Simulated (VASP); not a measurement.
Write the native input for VASP 6.6.1 that does the following.

```yaml
Task: single point
Functional: LDA
Potentials_or_basis: VASP PAW LDA potentials, release 64 (Sn_d, Te)
Cutoff: 500 eV
k_mesh: 6 × 6 × 6
Occupations: gaussian, width 0.01 eV
Spin: no spin polarisation
Dipole_correction: no
Further_INCAR_settings: ALGO = Normal; EDIFF = 1e-06; NBANDS = 17
```

The structure of SnTe lies in POSCAR:

```
SnTe
1.0
    0.0000000000      3.1190210562      3.1190210562
    3.1190210562      0.0000000000      3.1190210562
    3.1190210562      3.1190210562      0.0000000000
Sn Te
1 1
Direct
    0.0000000000      0.0000000000      0.0000000000
    0.5000000000      0.5000000000      0.5000000000
```

One way to write it, as run:

INCAR

```
PREC = Accurate
ENCUT = 500
EDIFF = 1E-6
ISMEAR = 0
SIGMA = 0.01
LREAL = F
LASPH = T
NELM = 120
ALGO = Normal
ISIF = 2
LWAVE = F
LCHARG = F
NBANDS = 17
GGA_COMPAT = F
```

KPOINTS

```
Automatic mesh
0
Gamma
  6 6 6
```

Potentials or basis: VASP PAW LDA potentials, release 64 (Sn_d, Te).

Run with:

```bash
$ cat potpaw_LDA.64/Sn_d/POTCAR potpaw_LDA.64/Te/POTCAR > POTCAR
$ mpirun -np 1 vasp_std > vasp.out
```

It gave:

- Pressure: 0.0 GPa
- Band gap on the k mesh: 0.21 eV

Caveat: semilocal functionals underestimate gaps, and a narrow one can read as zero; spin-orbit coupling is left out, which moves the levels of the heavy elements.

It took 9.7 s on 1 thread of AMD EPYC 7R13 Processor (Zen 3), on a shared host, peak memory 0.13 GiB.
